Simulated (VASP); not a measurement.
CsLiAcO3, 6 atoms in the cell. It takes space group R3m (No. 160, trigonal). The conventional cell has a = 6.490 Å, b = 6.490 Å, c = 9.591 Å, α = 90.00°, β = 90.00°, γ = 120.00°. Within 3.2 Å of Ac (site symmetry 3m) lie 6 O at 2.39 to 2.58 Å and 1 Li at 2.71 Å. Within 4.0 Å of Cs (site symmetry 3m) lie 4 Li at 3.01 to 3.75 Å and 9 O at 3.25 to 3.31 Å and 4 Ac at 3.81 to 3.87 Å. Within 2.6 Å of Li (site symmetry 3m) lie 3 O at 1.93 Å. Within 2.6 Å of O (site symmetry m) lie 1 Li at 1.93 Å and 2 Ac at 2.39 to 2.58 Å. 

| Item | Value |
| --- | --- |
| Program | VASP 6.6.1 |
| Task | relaxation of shape and atoms at fixed volume |
| Functional | PBE |
| Potentials or basis | VASP PAW PBE potentials, release 64 (Ac, Cs_sv, Li_sv, O) |
| Cutoff | 750 eV |
| k mesh | 6 × 6 × 6 |
| Occupations | gaussian, width 0.05 eV |
| Spin | no spin polarisation |
| Dipole correction | no |
| Further INCAR settings | ALGO = Normal; EDIFF = 1e-07; IBRION = 2; EDIFFG = -0.01; NSW = 60; ISIF = 4 |

Potentials or basis: VASP PAW PBE potentials, release 64 (Ac, Cs_sv, Li_sv, O).

The run is started by

```sh
$ cat potpaw_PBE.64/Ac/POTCAR potpaw_PBE.64/Cs_sv/POTCAR potpaw_PBE.64/Li_sv/POTCAR potpaw_PBE.64/O/POTCAR > POTCAR
$ mpirun -np 1 vasp_std > vasp.out
```

Hardware: 1 thread of Intel Xeon 8259CL, on a shared host.

**Question.** Estimate the wall time of this run.

**Answer.** Wall time 11 min on 1 thread of Intel Xeon 8259CL, with other jobs on the host, peak memory 0.48 GiB. Counts: scf iterations 26, k points 32, ion steps 3.
